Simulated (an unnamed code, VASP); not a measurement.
## One calculation of TaN, two programs

File POSCAR:

```
TaN
1.0
    0.0000000000      2.1790013100      2.1790013100
    2.1790013100      0.0000000000      2.1790013100
    2.1790013100      2.1790013100      0.0000000000
Ta N
1 1
Direct
    0.5000000000      0.5000000000      0.5000000000
    0.0000000000      0.0000000000      0.0000000000
```

The input INCAR.step1:

```
SYSTEM = TaN
PREC = Accurate
ENCUT = 600
ISMEAR = -1
SIGMA = 0.05
LREAL = .False.
LASPH = .True.
NELM = 150
LMAXMIX = 4
LDAU = .True.
LDAUTYPE = 2
LDAUL = 2 -1
LDAUU = 2 0
LDAUJ = 0 0
GGA = PE
ALGO = Normal
EDIFF = 1E-4
LWAVE = .True.
LCHARG = .False.
```

File INCAR.step2:

```
SYSTEM = TaN
PREC = Accurate
ENCUT = 600
EDIFF = 1E-6
ISMEAR = -1
SIGMA = 0.05
LREAL = .False.
LASPH = .True.
NELM = 150
ALGO = Normal
ISIF = 3
LWAVE = .False.
LCHARG = .False.
LMAXMIX = 4
LDAU = .True.
LDAUTYPE = 2
LDAUL = 2 -1
LDAUU = 2 0
LDAUJ = 0 0
LDAUPRINT = 1
METAGGA = R2SCAN
LMIXTAU = .True.
IBRION = 2
NSW = 60
EDIFFG = -0.01
ISTART = 1
```

The input KPOINTS:

```
regular mesh
0
Gamma
  10 10 10
  0 0 0
```

File input.yaml:

```yaml
crystal:
  lattice:
    - [0.0, 2.17900131, 2.17900131]
    - [2.17900131, 0.0, 2.17900131]
    - [2.17900131, 2.17900131, 0.0]
  atoms:
    - { symbol: Ta, position: [0.5, 0.5, 0.5] }
    - { symbol: "N", position: [0.0, 0.0, 0.0] }
hamiltonian:
  xc: r2scan
  pseudopotentials: { kind: paw }
  hubbard: { sites: [{ species: Ta, l: d, u_eff: 2.0 }] }
kpoints:
  mp_grid: { grid: [10, 10, 10] }
scf:
  occupations: { method: fermi_dirac, width: 0.05 }
output:
  forces: true
  stress: true
  eigenvalues: true
relax:
  f_tol: 0.01
  max_steps: 40
  cell: { stress_tol: 0.05 }
```

Alike in both runs: task relaxation of cell and atoms; functional r2SCAN; k mesh 10 × 10 × 10; occupations fermi-dirac, width 0.05 eV; no spin polarisation; Hubbard terms Ta d U = 2.0 eV.

|  | VASP | unnamed code |
| --- | --- | --- |
| version | VASP 6.6.1 | unnamed code |
| potentials or method | VASP PAW PBE potentials, release 64 (Ta_pv, N) | unnamed-code PAW |
| plane-wave cutoff (eV) | 600 | 500 |
| valence electrons in the cell | 16 | 18 |

The unnamed code gave:

```
gap on the k mesh at the Fermi level, each at its own relaxed structure (eV)  : none
relaxed volume (Å³/atom)                                                      : 10.67
relaxed length of the cell vector where the two differ most in proportion (Å) : 3.114
```

Which values does VASP return?

gap on the k mesh at the Fermi level, each at its own relaxed structure (eV): none; relaxed volume (Å³/atom): 10.86; relaxed length of the cell vector where the two differ most in proportion (Å): 3.132.

VASP's potentials were made for PBE, not for r2SCAN. The programs project onto different local orbitals, so the same U acts differently, and such runs can settle in different states. A gap of «none» marks a metal or a gap that the smearing closes. VASP's potentials hold 16 valence electrons a cell and the unnamed code's 18, so a difference there can come from the potentials and not from the codes.

Neither program's run includes spin-orbit coupling. Noted on the unnamed code's run: the plane-wave basis is chosen anew once the cell has moved, so the energies of steps on either side of that aren't comparable.

Cost of the runs:

|  | VASP | unnamed code |
| --- | --- | --- |
| wall time | not given | 6.9 s |
| run on | 1 core | 2 threads |
| processor | Intel Xeon Platinum 8488C (Sapphire Rapids) | Arm Neoverse V2 |
| launch command | `mpirun -np 1 vasp_std > vasp.out` | `dft run input.yaml --threads 2 --pin off --max-ram 5632MiB --backend cpu --events-out ev --progress --plain --runs-dir out` |

Each time is that of a single run on a host shared with other jobs, which can slow it. The unnamed code's time covers its whole relaxation, of 5 steps. The unnamed code was a development build.
